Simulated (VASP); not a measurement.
# VN2 (P1) in VASP: single point with PBE

Aim: the single point of VN2 with PBE.

All numbers are computed with VASP 6.6.1; they aren't measurements. Logs are shortened: lines on timing, memory, paths and dates and some standing lists are left out, and cuts for length are marked.

### 1 The cell of the first run

The typed cell holds 6 atoms: a = 3.932 Å, b = 3.932 Å, c = 3.932 Å, α = 113.67°, β = 113.67°, γ = 101.36°.

### 2 Single point, PBE

INCAR reads:

```
SYSTEM = VN2
  ALGO = Normal
  EDIFF = 1E-7
  ENCUT = 520
  GGA = PE
  ISIF = 2
  ISMEAR = 0
  LASPH = .TRUE.
  LCHARG = .FALSE.
  LREAL = .FALSE.
  LWAVE = .FALSE.
  NBANDS = 32
  NELM = 60
  PREC = Accurate
  SIGMA = 0.1
```

KPOINTS reads:

```
k-points
0
G
  6 6 6
  0 0 0
```

POSCAR reads:

```
VN2
1.0
   -2.1507500000      2.1507500000      2.4913500000
    2.1507500000     -2.1507500000      2.4913500000
    2.1507500000      2.1507500000     -2.4913500000
V N
2 4
Direct
    0.0000000000      0.0000000000      1.2457000000
    0.0000000000      0.0000000000      3.7370000000
    2.6459000000      0.4951000000      0.0000000000
    1.6556000000      0.4951000000      2.4914000000
   -0.4951000000      1.6556000000      2.4914000000
    0.4951000000      1.6556000000      0.0000000000
```

Potentials or basis: VASP PAW PBE potentials, release 64 (V_sv, N).

Started as:

```sh
$ cat potpaw_PBE.64/V_sv/POTCAR potpaw_PBE.64/N/POTCAR > POTCAR
$ mpirun -np 1 vasp_std > vasp.out
```

OUTCAR:

```text
SYSTEM = VN2
   EDIFF = 1E-7
   ENCUT = 520
   GGA = PE
   ISIF = 2
   ISMEAR = 0
   LASPH = .TRUE.
   LREAL = .FALSE.
   NELM = 60
   PREC = Accurate

 ion  position               nearest neighbor table
   1  0.000  0.000  0.246-   6 1.75   3 1.76   2 1.93   2 2.00   5 2.35
   2  0.000  0.000  0.737-   5 1.72   4 1.75   1 1.93   1 2.00   3 2.31   6 2.31
   3  0.646  0.495  0.000-   6 0.95   1 1.76   2 2.31
   4  0.656  0.495  0.491-   5 0.95   2 1.75
   5  0.505  0.656  0.491-   4 0.95   2 1.72   1 2.35
   6  0.495  0.656  0.000-   3 0.95   1 1.75   2 2.31

  LATTYP: Found a body centered tetragonal cell.
 ALAT       =     4.3015000000
 C/A-ratio  =     1.1583633616

  Lattice vectors:

 A1 = (  -2.1507500000,   2.1507500000,   2.4913500000)
 A2 = (   2.1507500000,  -2.1507500000,   2.4913500000)
 A3 = (   2.1507500000,   2.1507500000,  -2.4913500000)

Analysis of symmetry for initial positions (statically):
=====================================================================
 Subroutine PRICEL returns:
 Original cell was already a primitive cell.

 Routine SETGRP: Setting up the symmetry group for a
 body centered tetragonal supercell.

 Subroutine GETGRP returns: Found  1 space group operations
 (whereof  1 operations were pure point group operations)
 out of a pool of 16 trial point group operations.

The static configuration has the point symmetry C_1 .

Analysis of symmetry for dynamics (positions and initial velocities):
=====================================================================
 Subroutine PRICEL returns:
 Original cell was already a primitive cell.

 Routine SETGRP: Setting up the symmetry group for a
 body centered tetragonal supercell.

 Subroutine GETGRP returns: Found  1 space group operations
 (whereof  1 operations were pure point group operations)
 out of a pool of 16 trial point group operations.

The dynamic configuration has the point symmetry C_1 .

 Subroutine INISYM returns: Found  1 space group operations
 (whereof  1 operations are pure point group operations),
 and found     1 'primitive' translations

----------------------------------------------------------------------------------------

                                     Primitive cell

  volume of cell :      46.0972

  direct lattice vectors                    reciprocal lattice vectors
    -2.150750000  2.150750000  2.491350000     0.000000000  0.232477043  0.200694403
     2.150750000 -2.150750000  2.491350000     0.232477043  0.000000000  0.200694403
     2.150750000  2.150750000 -2.491350000     0.232477043  0.232477043  0.000000000

  length of vectors
     3.931701406  3.931701406  3.931701406     0.307121830  0.307121830  0.328772187

  position of ions in fractional coordinates (direct lattice)
     0.000000000  0.000000000  0.245700000
     0.000000000  0.000000000  0.737000000
     0.645900000  0.495100000  0.000000000
     0.655600000  0.495100000  0.491400000
     0.504900000  0.655600000  0.491400000
     0.495100000  0.655600000  0.000000000

  ion indices of the primitive-cell ions
   primitive index   ion index
                 1           1
                 2           2
                 3           3
                 4           4
                 5           5
                 6           6

----------------------------------------------------------------------------------------

 KPOINTS: k-points

Automatic generation of k-mesh.
 Grid dimensions read from file:
 generate k-points for:    6    6    6

 Generating k-lattice:

  Cartesian coordinates                     Fractional coordinates (reciprocal lattice)
     0.000000000  0.038746174  0.033449067     0.166666667  0.000000000  0.000000000
     0.038746174  0.000000000  0.033449067     0.000000000  0.166666667  0.000000000
     0.038746174  0.038746174  0.000000000     0.000000000  0.000000000  0.166666667

  Length of vectors
     0.051186972  0.051186972  0.054795364

  Shift w.r.t. Gamma in fractional coordinates (k-lattice)
     0.000000000  0.000000000  0.000000000

 Subroutine IBZKPT returns following result:
 ===========================================

 Found    112 irreducible k-points:

 Following reciprocal coordinates:
            Coordinates               Weight
  0.000000  0.000000  0.000000      1.000000
  0.166667 -0.000000  0.000000      2.000000
 -0.000000  0.166667  0.000000      2.000000
 -0.000000  0.166667 -0.166667      2.000000
  0.166667 -0.000000 -0.166667      2.000000
  0.333333 -0.000000  0.000000      2.000000
[... 16 lines left out ...]
  0.500000  0.000000  0.166667      2.000000
 -0.333333 -0.166667  0.500000      2.000000
 [... further k-points ...]
   k-points           NKPTS =    112   k-points in BZ     NKDIM =    112   number of bands    NBANDS=     32
   number of dos      NEDOS =    301   number of ions     NIONS =      6
   total plane-waves  NPLWV =  27000
   dimension x,y,z NGX =    30 NGY =   30 NGZ =   30
   dimension x,y,z NGXF=    60 NGYF=   60 NGZF=   60
   ions per type =               2   4
   NGX,Y,Z   is equivalent  to a cutoff of  12.69, 12.69, 12.69 a.u.
   NGXF,Y,Z  is equivalent  to a cutoff of  25.37, 25.37, 25.37 a.u.
 SYSTEM =  VN2
   PREC   = accura    normal or accurate (medium, high low for compatibility)
   ISTART =      0    job   : 0-new  1-cont  2-samecut
   ICHARG =      2    charge: 1-file 2-atom 10-const
   ISPIN  =      1    spin polarized calculation?
   LNONCOLLINEAR =      F non collinear calculations
   LSORBIT =      F    spin-orbit coupling
   LASPH  =      T    aspherical Exc in radial PAW
   ENCUT  =  520.0 eV  38.22 Ry    6.18 a.u.   7.31  7.31  7.31*2*pi/ulx,y,z
   NELM   =     60;   NELMIN=  2; NELMDL= -5     # of ELM steps
   EDIFF  = 0.1E-06   stopping-criterion for ELM
   LREAL  =      F    real-space projection
   EDIFFG = 0.1E-05   stopping-criterion for IOM
   NSW    =      0    number of steps for IOM
   IBRION =     -1    ionic relax: 0-MD 1-quasi-New 2-CG
   NFREE  =      0    steps in history (QN), initial steepest desc. (CG)
   ISIF   =      2    stress and relaxation
   ISYM   =      2    0-nonsym 1-usesym 2-fastsym
   POTIM  = 0.5000    time-step for ionic-motion
   TEBEG  =    0.0;   TEEND  =   0.0 temperature during run
   PSTRESS=    0.0 pullay stress
   NELECT =      46.0000    total number of electrons
   NUPDOWN=      -1.0000    fix difference up-down
   EMIN   =  10.00;   EMAX   =-10.00  energy-range for DOS
   EFERMI =   0.00;   METHOD = LEGACY
   ISMEAR =     0;   SIGMA  =   0.10  broadening in eV -4-tet -1-fermi 0-gaus
   EFERMI_NEDOS =   21; number of points for ismear=-14 and -15
   IALGO  =     38    algorithm
   IMIX   =      4    mixing-type and parameters
     AMIX     =   0.40;   BMIX     =  1.00
     AMIX_MAG =   1.60;   BMIX_MAG =  1.00
  volume/ion in A,a.u.               =       7.68        51.85
  Fermi-wavevector in a.u.,A,eV,Ry     =   1.635947  3.091492 36.413581  2.676323
  Thomas-Fermi vector in A             =   2.727335
   LORBIT       =      0    0 simple, 1 ext, 2 COOP (PROOUT), +10 PAW based schemes
   GGA     = PE    functional components
   LHFCALC =     F    Hartree Fock is set to
   AEXX    =    0.0000 exact exchange contribution
   IVDW    =     0    specifies the selected vdW correction
   LEPSILON=     F    determine dielectric tensor
   LRPA    =     F    only Hartree local field effects (RPA)
 non-spin polarized calculation
 Gauss-broadening in eV      SIGMA  =   0.10
  energy-cutoff  :      520.00
  volume of cell :       46.10
 maximum number of plane-waves:      1268
 NGX is ok and might be reduce to    30
   NGX = 15   NGY = 15   NGZ = 15

 number of electron      46.0000006 magnetization

 Free energy of the ion-electron system (eV)
  ---------------------------------------------------
  ext. energy  EPLUGINS =         0.00000000
  ---------------------------------------------------
  free energy    TOTEN  =       -25.32757322 eV

  energy without entropy =      -25.30645696  energy(sigma->0) =      -25.31701509

 E-fermi :  11.6974     XC(G=0): -13.0390

 val. band max:       11.6972044317   @ k =   0.3333   0.5000   0.1667
 cond. band min:      11.6987207917   @ k =  -0.0000   0.3333   0.0000
 fundamental gap:      0.0015163600
 Fermi energy:        11.6973784922

 k-point     1 :       0.0000    0.0000    0.0000
  band No.  band energies     occupation
      1     -53.1730      2.00000
      2     -51.8873      2.00000
      3     -29.0936      2.00000
      4     -27.7235      2.00000
      5     -26.7801      2.00000
      6     -26.7666      2.00000
[... 24 lines left out ...]
     31      17.2797      0.00000
     32      17.3742      0.00000

 k-point     2 :       0.1667   -0.0000    0.0000
  band No.  band energies     occupation
      1     -53.1719      2.00000
      2     -51.8875      2.00000
      3     -29.0922      2.00000
      4     -27.7662      2.00000
      5     -26.7810      2.00000
      6     -26.7709      2.00000
[... 24 lines left out ...]
     31      16.9796      0.00000
     32      17.4954      0.00000

 k-point     3 :      -0.0000    0.1667    0.0000
  band No.  band energies     occupation
      1     -53.1719      2.00000
      2     -51.8875      2.00000
      3     -29.0922      2.00000
      4     -27.7660      2.00000
      5     -26.7807      2.00000
      6     -26.7715      2.00000
[... 24 lines left out ...]
     31      16.9573      0.00000
     32      17.5027      0.00000

 k-point     4 :      -0.0000    0.1667   -0.1667
  band No.  band energies     occupation
      1     -53.0975      2.00000
      2     -51.9813      2.00000
      3     -28.7870      2.00000
      4     -27.6691      2.00000
      5     -26.8414      2.00000
      6     -26.7226      2.00000
[... 654 lines left out ...]
     31      17.9129      0.00000
     32      18.4186      0.00000

 k-point    23 :       0.5000    0.0000    0.1667
  band No.  band energies     occupation
      1     -53.0941      2.00000
      2     -51.9822      2.00000
      3     -28.7822      2.00000
      4     -27.8036      2.00000
      5     -26.8314      2.00000
      6     -26.7431      2.00000
[... 24 lines left out ...]
     31      17.5871      0.00000
     32      18.4332      0.00000

 k-point    24 :      -0.3333   -0.1667    0.5000
  band No.  band energies     occupation
      1     -52.6629      2.00000
      2     -52.4710      2.00000
      3     -27.3795      2.00000
      4     -27.2764      2.00000
      5     -26.8512      2.00000
      6     -26.4586      2.00000
[... 24 lines left out ...]
     31      16.7190      0.00000
     32      17.6449      0.00000

 [... further k-points ...]
[... 5 lines left out ...]
  --------------------------------------------------------------------------------------
  -------------------------------------------------------------------------------------
  Total       81.6825180     81.3261388     46.3836821    -35.3368510     -4.9433231     -2.3759711
  in kB     2838.9980939   2826.6116002   1612.1342531  -1228.1851143   -171.8125902    -82.5804287
  external PRESSURE =    2425.9146490 kB  Pullay stress =       0.0000000 kB

 VOLUME and BASIS-vectors are now :
 -----------------------------------------------------------------------------
  energy-cutoff  :      520.00
  volume of cell :       46.10
      direct lattice vectors                 reciprocal lattice vectors
    -2.150750000  2.150750000  2.491350000     0.000000000  0.232477043  0.200694403
     2.150750000 -2.150750000  2.491350000     0.232477043  0.000000000  0.200694403
     2.150750000  2.150750000 -2.491350000     0.232477043  0.232477043  0.000000000

 POSITION                                       TOTAL-FORCE (eV/Angst)
 -----------------------------------------------------------------------------------
      0.52844      0.52844     -0.61212         3.326362      3.737045      8.299817
      1.58510      1.58510     -1.83612         4.557107      4.881556      9.367772
     -0.32433      0.32433      2.84263       -46.874107     40.998059     -4.520853
      0.71168      1.40207      1.64255       -45.633403     42.726383     -6.383793
      1.38100      0.73276      1.66696        43.147548    -45.765583     -4.557799
      0.34520     -0.34520      2.86680        41.476494    -46.577459     -2.205143
 -----------------------------------------------------------------------------------
    total drift:                                0.000055      0.000070      0.000136

  FREE ENERGIE OF THE ION-ELECTRON SYSTEM (eV)
  ---------------------------------------------------
  free  energy   TOTEN  =       -25.3275732177 eV

  energy  without entropy=      -25.3064569594  energy(sigma->0) =      -25.31701509
```

It took 87 s on 1 thread of Intel Xeon 6975P-C (Granite Rapids), shared host; peak memory 0.25 GiB.

What came out:

```
Free energy            : -25.3276 eV
Pressure               : 242.6 GPa
Largest force          : 63.063 eV/Å
Band gap on the k mesh : zero (bands 23 and 24 overlap by 0.69 eV)
```

Forces in eV/Å, atoms in the order of the input:
```
V     3.326   3.737   8.300
V     4.557   4.882   9.368
N   -46.874  40.998  -4.521
N   -45.633  42.726  -6.384
N    43.148 -45.766  -4.558
N    41.476 -46.577  -2.205
```

Caveat: the standard files for N, O and F lose accuracy on very short bonds; atoms lie so close that the PAW spheres overlap strongly, which falsifies energies and pressures; the stress differs along the axes, from 161 to 284 GPa; the run has no spin polarisation; forces of over 1 eV/Å act on the atoms, so gaps and moduli don't describe the material at rest.
